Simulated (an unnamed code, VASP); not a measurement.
## Si3Ge2: VASP beside the unnamed code

The input INCAR:

```
SYSTEM = Si3Ge2
  PREC = Accurate
  ENCUT = 520
  EDIFF = 1E-6
  ISMEAR = 0
  SIGMA = 0.1
  LREAL = .False.
  LASPH = .True.
  NELM = 100
  ALGO = Normal
  ISIF = 2
  LWAVE = .False.
  LCHARG = .True.
  GGA = PE
  LELF = .True.
  LVHAR = .True.
  NBANDS = 28
```

Contents of KPOINTS:

```
regular mesh
0
Gamma
  6 6 6
  0 0 0
```

Contents of POSCAR:

```
Si3Ge2
1.0
    1.4382955600      0.8304003300     11.7436340900
   -1.4382955600      0.8304003300     11.7436340900
    0.0000000000     -1.6608006600     11.7436340900
Si Ge
3 2
Direct
    0.5000000000      0.5000000000      0.5000000000
    0.3000000000      0.3000000000      0.3000000000
    0.7000000000      0.7000000000      0.7000000000
    0.1000000000      0.1000000000      0.1000000000
    0.9000000000      0.9000000000      0.9000000000
```

Input for the unnamed code:

```yaml
crystal:
  lattice:
    - [1.43829556, 0.83040033, 11.74363409]
    - [-1.43829556, 0.83040033, 11.74363409]
    - [0.0, -1.66080066, 11.74363409]
  atoms:
    - { symbol: Si, position: [0.5, 0.5, 0.5] }
    - { symbol: Si, position: [0.3, 0.3, 0.3] }
    - { symbol: Si, position: [0.7, 0.7, 0.7] }
    - { symbol: Ge, position: [0.1, 0.1, 0.1] }
    - { symbol: Ge, position: [0.9, 0.9, 0.9] }
basis:
  ecutwfc: 420
kpoints:
  mp_grid: { grid: [6, 6, 6] }
hamiltonian:
  xc: pbe
scf:
  occupations: { method: gaussian, width: 0.1 }
  lower_state_search: "off"
output:
  forces: true
  stress: true
  eigenvalues: true
```

Alike in both runs: task single point; functional PBE; k mesh 6 × 6 × 6; occupations gaussian, width 0.1 eV; no spin polarisation.

```csv
,VASP,unnamed code
version,VASP 6.6.1,unnamed code
potentials or method,"VASP PAW PBE potentials, release 64 (Si, Ge_d)","scalar-relativistic, plane waves, PAW"
plane-wave cutoff (eV),520,420
valence electrons in the cell,40,40
```

|  | VASP | unnamed code | unnamed code less VASP |
| --- | --- | --- | --- |
| gap on the k mesh at the Fermi level (eV) | none | none | - |
| pressure (GPa) | 0.0 | 0.1 | +0.14 |
| traceless stress, the component that is largest in VASP (GPa) | -0.82 | -0.81 | +0.011 |
| rms of the force components (eV/Å) | 0.166 | 0.164 | -0.0013 |

Atom by atom the forces differ by 0.001 eV/Å (rms over components). A gap of «none» marks a metal or a gap that the smearing closes. With one functional, cell and mesh, what is left measures potentials, basis and numerics.

The k mesh is coarse, so the values compare programs but aren't converged.

How long it took:

|  | VASP | unnamed code |
| --- | --- | --- |
| wall time | not given | 3.8 s |
| run on | 1 core | 1 thread |
| processor | Intel Xeon 6975P-C (Granite Rapids) | AMD EPYC 7R43 (Zen 3) |
| launch command | `mpirun -np 1 vasp_std > vasp.out` | `dft run input.yaml --threads 1 --pin off --max-ram 2560MiB --backend cpu --events-out ev --progress --plain --runs-dir out` |

Each run was timed once on a host shared with other jobs, which can slow it. A run may also have computed things that aren't shown. The unnamed code was a development build.
